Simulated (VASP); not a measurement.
A run of VASP 6.6.1:

INCAR

```
PREC = Accurate ; ENCUT = 520
EDIFF = 1E-6 ; ISMEAR = 1
SIGMA = 0.1 ; LREAL = False
LASPH = True ; NELM = 100
ALGO = Normal ; ISIF = 2
LWAVE = False ; LCHARG = False
GGA = CA ; NBANDS = 16
```

Contents of KPOINTS:

```
regular mesh
0
Gamma
  8 8 8
```

Contents of POSCAR:

```
TlS
1.0
    3.4782399984      0.0000000000      0.0000000000
    0.0000000000      3.4782399984      0.0000000000
    0.0000000000      0.0000000000      3.4782399984
Tl S
1 1
Direct
    0.5000000000      0.5000000000      0.5000000000
    0.0000000000      0.0000000000      0.0000000000
```

Potentials or basis: VASP PAW LDA potentials, release 64 (Tl_d, S).

Launch:

```bash
$ cat potpaw_LDA.64/Tl_d/POTCAR potpaw_LDA.64/S/POTCAR > POTCAR
$ mpirun -np 1 vasp_std > vasp.out
```

Hardware: 1 thread of Intel Xeon 8481C, with other jobs on the host.

Problem. How long does it take, and how much memory?

Solution. Wall time 17 s on 1 thread of Intel Xeon 8481C (shared host), peak memory 0.15 GiB. Counts: scf iterations 14, k points 35.
